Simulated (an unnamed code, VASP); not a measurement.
# TlH5 in VASP and in the unnamed code

```
Tl H
1.0
     2.99020    0.00000    0.00000
    -1.49510    2.58959    0.00000
     0.00000    0.00000    7.18015
Tl H
1 5
Cartesian
  0.0000 0.0000 3.9720
  1.4951 0.0000 0.7791
  -0.7476 1.2948 0.7791
  0.7476 1.2948 0.7791
  0.0000 0.0000 5.8083
  0.0000 0.0000 0.7652
```

Alike in both runs: functional PBE; k mesh 12 × 12 × 6; occupations gaussian, width 0.1 eV; no spin polarisation.

The unnamed code relaxed the structure, and its values are those at the end. VASP's run is a single point on that final structure, the one shown.

|  | VASP | unnamed code |
| --- | --- | --- |
| version | VASP 6.6.1 | unnamed code |
| potentials or method | VASP PAW PBE potentials, release 64 (Tl_d, H) | scalar-relativistic, plane waves, PAW |
| plane-wave cutoff (eV) | 520 | 420 |
| valence electrons in the cell | 18 | 18 |

|  | VASP | unnamed code | unnamed code less VASP |
| --- | --- | --- | --- |
| gap on the k mesh at the Fermi level (eV) | none | none | - |
| pressure (GPa) | -0.2 | 0.0 | +0.17 |

A gap of «none» marks a metal or a gap that the smearing closes. The functional is the same, so the differences come from potentials, cutoffs and numerics.

Spin-orbit coupling is off throughout.

Run times:

- unnamed code: 42 s of wall time on 1 thread of an Intel Xeon Platinum 8375C (Ice Lake), started by `dft run input.yaml --threads 1 --pin off --max-ram 2560MiB --backend cpu --events-out ev --progress --plain --runs-dir out`.

Each run was timed once on a host shared with other jobs, which can slow it. The unnamed code's time covers its whole relaxation, of 10 steps. The unnamed code was a development build. These times show the scale of the cost.
